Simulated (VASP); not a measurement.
Set up this calculation in VASP 6.6.1, as the native input.

* Task: single point
* Functional: PBE
* Potentials or basis: VASP PAW PBE potentials, release 64 (Gd, Si)
* Cutoff: 520 eV
* k mesh: 8 × 8 × 4
* Occupations: gaussian, width 0.05 eV
* Spin: collinear spin, antiferromagnetic start
* Starting moments: [7.76, -7.76, 0.0, -0.03, 0.0, 0.0, 0.03, 0.0] μB
* Hubbard terms: Gd f U = 6.0 eV
* Dipole correction: no
* Further INCAR settings: ALGO = Normal; EDIFF = 1e-07; NBANDS = 44

The structure of GdSi3 lies in POSCAR:

```
GdSi3
1.0
    4.1955836050      0.0000000000      0.0000000000
    0.0000000000      4.1955836050      0.0000000000
    0.0000000000      0.0000000000      8.3669943113
Gd Si
2 6
Direct
    0.0000000000      0.0000000000      0.0000000000
    0.0000000000      0.0000000000      0.5000000000
    0.0000000000      0.5000000000      0.2499998424
    0.5000000000      0.5000000000      0.0000000000
    0.5000000000      0.0000000000      0.2499998424
    0.0000000000      0.5000000000      0.7500001576
    0.5000000000      0.5000000000      0.5000000000
    0.5000000000      0.0000000000      0.7500001576
```

One way to write it, as run:

INCAR

```
ALGO = Normal
EDIFF = 1E-7
ENCUT = 520
GGA = PE
ISIF = 2
ISMEAR = 0
ISPIN = 2
KPAR = 2
LASPH = T
LCHARG = F
LDAU = T
LDAUJ = 0 0
LDAUL = 3 -1
LDAUPRINT = 1
LDAUTYPE = 2
LDAUU = 6 0
LMAXMIX = 6
LORBIT = 11
LREAL = F
LWAVE = F
MAGMOM = 7.76 -7.76 0 -0.03 0 0 0.03 0
NBANDS = 44
NELM = 150
PREC = Accurate
SIGMA = 0.05
```

KPOINTS

```
k-points
0
Gamma
  8 8 4
```

Potentials or basis: VASP PAW PBE potentials, release 64 (Gd, Si).

Run with:

```sh
$ cat potpaw_PBE.64/Gd/POTCAR potpaw_PBE.64/Si/POTCAR > POTCAR
$ mpirun -np 2 vasp_std > vasp.out
```

It gave:

| Property | Result |
| --- | --- |
| Pressure | -1.4 GPa |
| Band gap on the k mesh | zero (filled and empty bands overlap) |
| Net moment | 0.00 μB per cell |
| Site moments | Gd +6.89, -6.89; Si +0.00, -0.02, +0.02 (each value once) μB |
| Valence electrons inside the program's atomic spheres | Gd 15.29; Si 1.57, 1.56 (each value once) |

Caveat: the antiferromagnetic order is the one typed at the start, and another may lie lower; spin-orbit coupling is left out, which moves the levels of the heavy elements.

It took 4.4 min on 2 MPI ranks on Intel(R) Xeon(R) 6975P-C (Granite Rapids) (shared host), peak memory 0.58 GiB a rank.
